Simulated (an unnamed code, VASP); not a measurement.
BaO: VASP beside the unnamed code

INCAR

```
SYSTEM = BaO
PREC = Accurate ; ENCUT = 600
EDIFF = 1E-6 ; ISMEAR = 0
SIGMA = 0.05 ; LREAL = .FALSE.
LASPH = .TRUE. ; NELM = 120
ALGO = Normal ; ISIF = 2
LWAVE = .FALSE. ; LCHARG = .FALSE.
GGA = PS ; NBANDS = 15
GGA_COMPAT = .FALSE.
```

File KPOINTS:

```
Automatic mesh
0
G
  8 8 8
  0 0 0
```

The input POSCAR:

```
BaO
1.0
    0.0000000000      2.8600000000      2.8600000000
    2.8600000000      0.0000000000      2.8600000000
    2.8600000000      2.8600000000      0.0000000000
Ba O
1 1
Direct
    0.0000000000      0.0000000000      0.0000000000
    0.5000000000      0.5000000000      0.5000000000
```

Input for the unnamed code:

```yaml
crystal:
  lattice:
    - [0.0, 2.86, 2.86]
    - [2.86, 0.0, 2.86]
    - [2.86, 2.86, 0.0]
  atoms:
    - { symbol: Ba, position: [0.0, 0.0, 0.0] }
    - { symbol: O, position: [0.5, 0.5, 0.5] }
basis:
  ecutwfc: 420
kpoints:
  mp_grid: { grid: [8, 8, 8] }
hamiltonian:
  xc: pbesol
scf:
  occupations: { method: gaussian, width: 0.05 }
output:
  forces: true
  stress: true
  eigenvalues: true
```

Change from the starting cell: strain +0.040 along x and y, +0.040 along z, atoms carried along.

Alike in both runs: task single point; functional PBEsol; k mesh 8 × 8 × 8; occupations gaussian, width 0.05 eV; no spin polarisation.

```csv
,VASP,unnamed code
version,VASP 6.6.1,unnamed code
potentials or method,"VASP PAW PBE potentials, release 64 (Ba_sv, O)","scalar-relativistic, plane waves, PAW"
plane-wave cutoff (eV),600,420
valence electrons in the cell,16,16
```

```tsv
	VASP	unnamed code	unnamed code less VASP
gap on the k mesh at the Fermi level (eV)	2.17	2.22	+0.055
least direct gap on the mesh (eV)	2.17	2.22	+0.055
pressure (GPa)	-6.1	-7.2	-1.13
```

VASP's potentials were made for PBE, not for PBEsol.

Neither program's run includes spin-orbit coupling.
